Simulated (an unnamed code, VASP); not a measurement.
## One calculation of WSe2, two programs

Contents of INCAR:

```
SYSTEM = WSe2
PREC = Accurate
ENCUT = 520
EDIFF = 1E-6
ISMEAR = 0
SIGMA = 0.05
LREAL = .False.
LASPH = .True.
NELM = 80
ALGO = Normal
ISIF = 2
LWAVE = .False.
LCHARG = .True.
GGA = PS
IVDW = 12
LELF = .True.
LVHAR = .True.
NBANDS = 20
```

KPOINTS

```
Automatic mesh
0
Gamma
  12 12 2
  0 0 0
```

POSCAR

```
WSe2
1.0
    3.3179375931      0.1244226598      0.0000000000
   -1.5512156124      2.8112069139      0.0000000000
    0.0000000000      0.0000000000     16.6581424200
W Se
1 2
Direct
    0.0000000000      0.0000000000      0.0000000000
    0.3333333333      0.6666666667      0.0997865200
    0.3333333333      0.6666666667      0.9002134800
```

Input for the unnamed code:

```yaml
crystal:
  lattice:
    - [3.3179375931, 0.1244226598, 0.0]
    - [-1.5512156124, 2.8112069139, 0.0]
    - [0.0, 0.0, 16.65814242]
  atoms:
    - { symbol: W, position: [0.0, 0.0, 0.0] }
    - { symbol: Se, position: [0.3333333333, 0.6666666667, 0.09978652] }
    - { symbol: Se, position: [0.3333333333, 0.6666666667, 0.90021348] }
basis:
  ecutwfc: 420
kpoints:
  mp_grid: { grid: [12, 12, 2] }
hamiltonian:
  xc: pbesol
  dispersion: d3bj
scf:
  occupations: { method: gaussian, width: 0.05 }
output:
  forces: true
  stress: true
  eigenvalues: true
```

Change from the starting cell: strain +0.0750 x Voigt [0, 0, 0, 0, 0, 1], atoms carried along.

Alike in both runs: task single point; functional PBEsol; dispersion D3(BJ); k mesh 12 × 12 × 2; occupations gaussian, width 0.05 eV; no spin polarisation.

|  | VASP | unnamed code |
| --- | --- | --- |
| version | VASP 6.6.1 | unnamed code |
| potentials or method | VASP PAW PBE potentials, release 64 (W_sv, Se) | scalar-relativistic, plane waves, PAW |
| plane-wave cutoff (eV) | 520 | 420 |
| valence electrons in the cell | 26 | 46 |

|  | VASP | unnamed code | unnamed code less VASP |
| --- | --- | --- | --- |
| gap on the k mesh at the Fermi level (eV) | 1.50 | 1.50 | +0.003 |
| least direct gap on the mesh (eV) | 1.50 | 1.50 | +0.003 |
| rms of the force components (eV/Å) | 0.227 | 0.231 | +0.0038 |

VASP's potentials were made for PBE, not for PBEsol. Atom by atom the forces differ by 0.028 eV/Å (rms over components). VASP's potentials hold 26 valence electrons a cell and the unnamed code's 46, so a difference there can come from the potentials and not from the codes.

Neither program's run includes spin-orbit coupling.

Cost of the runs:

- unnamed code: 75 s of wall time on 1 thread of an Intel Xeon at 2.5 GHz (Skylake/Cascade Lake), started by `dft run input.yaml --threads 1 --pin off --max-ram 2560MiB --backend cpu --events-out ev --progress --plain --runs-dir out`.

Each run was timed once on a shared host, so it is rough. A run may also have computed things that aren't shown. The unnamed code was a development build.
